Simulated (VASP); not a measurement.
MgZnTe2: single point with PBE

Crystal: MgZnTe2.

```xyz
4
Lattice="2.2189 1.2811 7.3048 -2.2189 1.2811 7.3048 0.0000 -2.5621 7.3048" Properties=species:S:1:pos:R:3 pbc="T T T"
Mg    2.2189    1.2811    7.2944
Zn    0.0000    0.0000   10.9558
Te    0.0000    0.0000    8.3047
Te    0.0000    0.0000   19.1004
```

```yaml
Program: VASP 6.6.1
Task: single point
Functional: PBE
Potentials_or_basis: VASP PAW PBE potentials, release 64 (Mg, Zn, Te)
Cutoff: 600 eV
k_mesh: 4 × 4 × 4
Occupations: fermi-dirac, width 0.2 eV
Spin: no spin polarisation
```

```json
{
  "Pressure": "1.2 GPa",
  "Largest force": "0.056 eV/Å",
  "Band gap on the k mesh": "1.34 eV"
}
```

Forces in eV/Å, atoms in the order of the input:
```
Mg   0.000  0.000 -0.031
Zn   0.000  0.000  0.022
Te   0.000  0.000 -0.047
Te   0.000  0.000  0.056
```

Stress tensor (GPa, compression positive):
```
1.32 0.00 0.00
0.00 1.32 0.00
0.00 0.00 0.99
```

Levels at points of the mesh, in eV from the valence-band top:
| k point | band 9 | band 10 | band 11 | band 12 | band 13 | band 14 | band 15 | band 16 | band 17 | band 18 |
| --- | --- | --- | --- | --- | --- | --- | --- | --- | --- | --- |
| (0.00, 0.00, 0.00) | -0.64 | -0.64 | -0.06 | 0.00 | 0.00 | 1.34 | 2.91 | 4.81 | 4.81 | 4.87 |
| (0.50, 0.00, 0.00) | -3.23 | -2.11 | -1.79 | -1.38 | -1.01 | 2.92 | 3.53 | 4.88 | 5.08 | 5.95 |
| (0.50, 0.50, 0.00) | -3.60 | -1.67 | -1.65 | -0.67 | -0.63 | 2.12 | 2.59 | 3.27 | 5.22 | 5.28 |
| (0.50, 0.50, 0.50) | -2.12 | -0.50 | -0.50 | -0.21 | -0.21 | 2.02 | 3.51 | 5.15 | 5.15 | 5.41 |

It took 3.7 min on 1 thread of Intel Xeon 8259CL (shared host), peak memory 0.56 GiB.

Caveat: spin-orbit coupling is left out, which moves the levels of the heavy elements. A k mesh can miss the band edges.
